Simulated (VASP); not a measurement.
# C: single point with r2SCAN

C:

```
C
1.0
     2.86770    1.65566    4.89057
    -2.86770    1.65566    4.89057
     0.00000   -3.31133    4.89057
C
12
Direct
  0.01019 0.65361 0.01019
  0.01019 0.01019 0.65361
  0.65361 0.01019 0.01019
  0.98981 0.34639 0.98981
  0.34639 0.98981 0.98981
  0.98981 0.98981 0.34639
  0.22118 0.63060 0.22118
  0.22118 0.22118 0.63060
  0.63060 0.22118 0.22118
  0.77882 0.36940 0.77882
  0.36940 0.77882 0.77882
  0.77882 0.77882 0.36940
```

```
Program                : VASP 6.6.1
Task                   : single point
Functional             : r2SCAN
Potentials or basis    : VASP PAW PBE potentials, release 64 (C)
Cutoff                 : 520 eV
k mesh                 : 6 × 6 × 6
Occupations            : gaussian, width 0.1 eV
Spin                   : no spin polarisation
Dipole correction      : no
Further INCAR settings : ALGO = Normal; EDIFF = 1e-06; NBANDS = 36
```

```yaml
Pressure: -26.8 GPa
Largest_force: 1.575 eV/Å
Band_gap_on_the_k_mesh: zero (bands 24 and 25 overlap by 0.48 eV)
```

Forces in eV/Å, atoms in the order of the input:
```
C   -1.151  0.665 -0.149
C    0.000 -1.330 -0.149
C    1.151  0.665 -0.149
C    1.151 -0.665  0.149
C   -1.151 -0.665  0.149
C    0.000  1.330  0.149
C   -1.301  0.751 -0.475
C    0.000 -1.502 -0.475
C    1.301  0.751 -0.475
C    1.301 -0.751  0.475
C   -1.301 -0.751  0.475
C    0.000  1.502  0.475
```

Stress tensor (GPa, compression positive):
```
-27.27   0.00   0.00
  0.00 -27.27   0.00
  0.00   0.00 -25.82
```

Levels at points of the mesh, in eV from the Fermi level:
```csv
k point,band 22,band 23,band 24,band 25,band 26,band 27
"(0.00, 0.00, 0.00)",0.03,0.03,0.13,0.13,0.51,0.51
"(0.50, 0.00, 0.00)",-1.32,-0.22,-0.07,0.06,0.28,0.61
"(0.50, 0.50, 0.00)",-1.28,-1.17,-0.97,0.55,0.58,0.69
"(0.50, 0.50, 0.50)",-1.60,-1.60,-0.05,-0.02,-0.02,0.75
```

Run time: 22 min on 1 thread of Intel Xeon 8259CL (shared host), peak memory 0.4 GiB.

Caveat: the cell stands under tension; the PAW data sets were made with another functional, which shifts forces and pressure a little.
